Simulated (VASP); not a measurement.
Input of a VASP 6.6.1 run:

INCAR

```
PREC = Accurate
ENCUT = 500
EDIFF = 1E-6
ISMEAR = 0
SIGMA = 0.15
LREAL = F
LASPH = T
NELM = 120
ALGO = Normal
ISIF = 2
LWAVE = F
LCHARG = F
NBANDS = 18
GGA_COMPAT = F
```

Contents of KPOINTS:

```
regular mesh
0
Gamma
  15 15 8
```

POSCAR

```
Y
1.0
    3.6514992371      0.0000000000      0.0000000000
   -1.8257496185      3.1622911012      0.0000000000
    0.0000000000      0.0000000000      5.7474000000
Y
2
Direct
    0.3333333333      0.6666666667      0.2500000000
    0.6666666667      0.3333333333      0.7500000000
```

Potentials or basis: VASP PAW LDA potentials, release 64 (Y_sv).

Command:

```console
$ cat potpaw_LDA.64/Y_sv/POTCAR > POTCAR
$ mpirun -np 1 vasp_std > vasp.out
```

(1) What does it give for the band gap on the k mesh?

(2) Predict the pressure.

Answers

(1) zero (bands 11 and 12 overlap by 1.35 eV).

(2) -4.1 GPa.

Caveat: the cell stands under tension.

Cost: the LDA single point behind this (2 atoms in its input) took 2.4 min on one MPI rank of Intel Xeon (Emerald Rapids). The host was shared with other jobs, which can slow a run.
